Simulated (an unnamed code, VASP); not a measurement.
## AlN: VASP beside the unnamed code

```
CELL_PARAMETERS angstrom
3.14472 0.00000 0.00000
-1.57236 2.68680 0.00000
0.00000 0.00000 4.97282
ATOMIC_POSITIONS crystal
Al 0.33294 0.66588 0.99951
Al 0.66706 0.33412 0.49951
N 0.33199 0.66398 0.38249
N 0.66801 0.33602 0.88249
```

Change from the starting cell: strained cell.

Alike in both runs: functional PBEsol; k mesh 8 × 8 × 4; occupations gaussian, width 0.02 eV; no spin polarisation.

The unnamed code relaxed the structure, and its values are those at the end. VASP's run is a single point on that final structure, the one shown.

|  | VASP | unnamed code |
| --- | --- | --- |
| version | VASP 6.6.1 | unnamed code |
| potentials or method | VASP PAW PBE potentials, release 64 (Al, N) | scalar-relativistic, plane waves, PAW |
| plane-wave cutoff (eV) | 600 | 420 |
| valence electrons in the cell | 16 | 16 |

```tsv
	VASP	unnamed code	unnamed code less VASP
gap on the k mesh at the Fermi level (eV)	4.05	4.03	-0.015
least direct gap on the mesh (eV)	4.05	4.03	-0.015
pressure (GPa)	-1.1	-0.9	+0.17
```

VASP's potentials were made for PBE, not for PBEsol, and the unnamed code warns of the same on its side. The unnamed code's warnings: stress scf threshold loose.

Run times:

- unnamed code: 1.4 s of wall time on 8 threads of an AMD EPYC 7R43 (Zen 3), started by `dft run input.yaml --threads 8 --pin off --max-ram 22528MiB --backend cpu --events-out ev --progress --plain --runs-dir out`.

Each run was timed once on a host shared with other jobs, which can slow it. The unnamed code's time covers its whole relaxation, of 3 steps. The unnamed code was a development build.
